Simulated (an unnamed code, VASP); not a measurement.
**One calculation of TiAl2, two programs**

```
Ti Al
1.0
     1.91649   -5.91532    0.00000
     1.91649    5.91532    0.00000
     0.00000    0.00000    3.91033
Ti Al
2 4
Direct
  0.65685 0.34315 0.00000
  0.34315 0.65685 0.00000
  0.00000 0.00000 0.00000
  0.82826 0.17174 0.50000
  0.17174 0.82826 0.50000
  0.50000 0.50000 0.50000
```

Alike in both runs: functional r2SCAN; k mesh 8 × 8 × 8; occupations fermi-dirac, width 0.1 eV; no spin polarisation.

The unnamed code relaxed the structure, and its values are those at the end. VASP's run is a single point on that final structure, the one shown.

```csv
,VASP,unnamed code
version,VASP 6.6.1,unnamed code
potentials or method,"VASP PAW PBE potentials, release 64 (Ti_sv, Al)",PAW plane waves
plane-wave cutoff (eV),520,500
valence electrons in the cell,36,36
```

|  | VASP | unnamed code | unnamed code less VASP |
| --- | --- | --- | --- |
| pressure (GPa) | 8.1 | 8.2 | +0.01 |

VASP's potentials were made for PBE, not for r2SCAN. The functional is the same, so the differences come from potentials, cutoffs and numerics. The unnamed code's warnings: stress scf threshold loose.

Run times:

- unnamed code: 42 s of wall time on 2 threads of an Intel Xeon Platinum 8488C (Sapphire Rapids), started by `dft run input.yaml --threads 2 --pin off --max-ram 5632MiB --backend cpu --events-out ev --progress --plain --runs-dir out`.

Each run was timed once on a shared host, so it is rough. The unnamed code's time covers its whole relaxation, of 3 steps. The unnamed code was a development build.
